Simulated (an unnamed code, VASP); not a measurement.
Two plane-wave programs on P

File INCAR:

```
ALGO = Normal
EDIFF = 1E-6
ENCUT = 520
GGA = PE
ISIF = 2
ISMEAR = 0
LASPH = True
LCHARG = True
LELF = True
LREAL = False
LVHAR = True
LWAVE = False
NBANDS = 30
NELM = 60
PREC = Accurate
SIGMA = 0.03
```

Contents of KPOINTS:

```
k-points
0
Gamma
  10 7 3
```

Contents of POSCAR:

```
P
1.0
   -3.3104324909      0.0000000000      0.0000000000
    0.0000000000      0.0000000000     -4.5577726732
    0.0000000000    -11.1354350009      0.0000000000
P
8
Direct
    0.0000000000      0.0862797555      0.8554408507
    0.5000000000      0.0862797555      0.3487055952
    0.0000000000      0.4137202445      0.3487055952
    0.5000000000      0.4137202445      0.8554408507
    0.0000000000      0.9137202445      0.6647649158
    0.5000000000      0.9137202445      0.1580296603
    0.0000000000      0.5862797555      0.1580296603
    0.5000000000      0.5862797555      0.6647649158
```

Input for the unnamed code:

```yaml
crystal:
  lattice:
    - [-3.3104324909, 0.0, 0.0]
    - [0.0, 0.0, -4.5577726732]
    - [0.0, -11.1354350009, 0.0]
  atoms:
    - { symbol: P, position: [0.0, 0.0862797555, 0.8554408507] }
    - { symbol: P, position: [0.5, 0.0862797555, 0.3487055952] }
    - { symbol: P, position: [0.0, 0.4137202445, 0.3487055952] }
    - { symbol: P, position: [0.5, 0.4137202445, 0.8554408507] }
    - { symbol: P, position: [0.0, 0.9137202445, 0.6647649158] }
    - { symbol: P, position: [0.5, 0.9137202445, 0.1580296603] }
    - { symbol: P, position: [0.0, 0.5862797555, 0.1580296603] }
    - { symbol: P, position: [0.5, 0.5862797555, 0.6647649158] }
basis:
  ecutwfc: 420
kpoints:
  mp_grid: { grid: [10, 7, 3] }
hamiltonian:
  xc: pbe
scf:
  occupations: { method: gaussian, width: 0.03 }
output:
  forces: true
  stress: true
  eigenvalues: true
```

Alike in both runs: task single point; functional PBE; k mesh 10 × 7 × 3; occupations gaussian, width 0.03 eV; no spin polarisation.

```csv
,VASP,unnamed code
version,VASP 6.6.1,unnamed code
potentials or method,"VASP PAW PBE potentials, release 64 (P)","scalar-relativistic, plane waves, PAW"
plane-wave cutoff (eV),520,420
valence electrons in the cell,40,40
```

VASP gave:

| Item | Value |
| --- | --- |
| gap on the k mesh at the Fermi level (eV) | 0.11 |
| least direct gap on the mesh (eV) | 0.11 |
| pressure (GPa) | -0.2 |
| traceless stress, the component that is largest in VASP (GPa) | 0.12 |
| rms of the force components (eV/Å) | 0.031 |

What did the unnamed code give for the same quantities?

gap on the k mesh at the Fermi level (eV): 0.09; least direct gap on the mesh (eV): 0.09; pressure (GPa): 0.1; traceless stress, the component that is largest in VASP (GPa): 0.12; rms of the force components (eV/Å): 0.007.

Atom by atom the forces differ by 0.030 eV/Å (rms over components).

Run times:

|  | unnamed code | VASP |
| --- | --- | --- |
| wall time | 11 s | not given |
| run on | 2 threads | 1 core |
| processor | Intel Xeon Platinum 8259CL (Skylake/Cascade Lake) | Intel Xeon Platinum 8488C (Sapphire Rapids) |
| launch command | `dft run input.yaml --threads 2 --pin off --max-ram 5120MiB --backend cpu --events-out ev --progress --plain --runs-dir out` | `mpirun -np 1 vasp_std > vasp.out` |

Each time is that of a single run on a shared host, so it is rough. A run may also have computed things that aren't shown. The unnamed code was a development build.
